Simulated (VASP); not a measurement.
Crystal: BP.

```xyz
2
Lattice="0.0000 2.2840 2.2840 2.2840 0.0000 2.2840 2.2840 2.2840 0.0000" Properties=species:S:1:pos:R:3 pbc="T T T"
P     3.4260    3.4260    3.4260
B     0.0000    0.0000    0.0000
```

```yaml
Program: VASP 6.6.1
Task: relaxation of cell and atoms
Functional: MS2
Potentials_or_basis: VASP PAW PBE potentials, release 64 (P, B)
Cutoff: 670 eV
k_mesh: 10 × 10 × 10
Occupations: gaussian, width 0.03 eV
Spin: no spin polarisation
```

At the start: pressure -5.1 GPa; volume 11.92 Å³/atom.

**Question.** Where does the relaxation end?

**Answer.** Over 5 steps the energy falls by 5.8 meV/atom and the volume is 11.55 Å³/atom (-3.0 %); space group F-43m (No. 216, to 0.1 Å) before and after.

Step by step:
```tsv
step	energy change (eV)	largest force (eV/Å)	pressure (GPa)	volume (Å³)
1	0.0000	0.0000	-5.14	23.83
2	-0.0038	0.0000	4.63	22.54
3	-0.0119	0.0000	-0.01	23.11
4	-0.0117	0.0000	-0.01	23.11
5	-0.0117	0.0000	-0.01	23.11
```

Final structure:
```
P B
1.0
     0.00000    2.26072    2.26072
     2.26072    0.00000    2.26072
     2.26072    2.26072    0.00000
P B
1 1
Direct
  0.75000 0.75000 0.75000
  0.00000 0.00000 0.00000
```

Where two steps share one volume, the run began anew on that cell with a basis built for it.

Caveat: the PAW data sets were made with another functional, which shifts forces and pressure a little.

Timing: the MS2 cell relaxation behind this (2 atoms in its input) needed 7.3 min of wall time on one MPI rank of Intel Xeon Platinum 8259CL (Skylake/Cascade Lake). The command was `mpirun -np 1 vasp_std > vasp.out`. The host was shared with other jobs, which can slow a run.
